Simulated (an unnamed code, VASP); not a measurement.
# Fe in VASP and in the unnamed code

```
Fe
1.0
     4.00414    0.00000    0.00000
    -2.00207    3.46769    0.00000
     0.00000    0.00000   14.63470
Fe
3
Direct
  0.16667 0.33333 0.46895
  0.50000 0.00000 0.50000
  0.83333 0.66667 0.53105
```

Alike in both runs: functional PBE; k mesh 11 × 11 × 1; occupations fermi-dirac, width 0.1 eV; collinear spin.

The unnamed code relaxed the structure, and its values are those at the end. VASP's run is a single point on that final structure, the one shown.

|  | VASP | unnamed code |
| --- | --- | --- |
| version | VASP 6.6.1 | unnamed code |
| potentials or method | VASP PAW PBE potentials, release 64 (Fe) | PAW with the unnamed code's default frozen-core files, scalar-relativistic |
| plane-wave cutoff (eV) | 520 | 420 |
| valence electrons in the cell | 24 | 48 |

The unnamed code gave:

| Property | Result |
| --- | --- |
| rms of the force components (eV/Å) | 0.002 |
| net moment per atom (μB) | 2.54 |
| size of the moment on the site where the two differ most (μB) | 2.20 |

Question: Which values does VASP return?

Answer: rms of the force components (eV/Å): 0.014; net moment per atom (μB): 2.56; size of the moment on the site where the two differ most (μB): 2.26.

Site moments also hang on the region over which each program counts them. VASP's potentials hold 24 valence electrons a cell and the unnamed code's 48, so a difference there can come from the potentials and not from the codes. The unnamed code's warnings: stress scf threshold loose.

Time and hardware:

|  | VASP | unnamed code |
| --- | --- | --- |
| wall time | not given | 66 s |
| run on | 1 core | 2 threads |
| processor | AMD EPYC 7R13 (Zen 3) | Arm Neoverse V2 |
| launch command | `mpirun -np 1 vasp_std > vasp.out` | `dft run input.yaml --threads 2 --pin off --max-ram 4096MiB --backend cpu --events-out ev --progress --plain --runs-dir out` |

Each run was timed once on a shared host, so it is rough. The unnamed code's time covers its whole relaxation, of 6 steps. The unnamed code was a development build. These times show the scale of the cost.
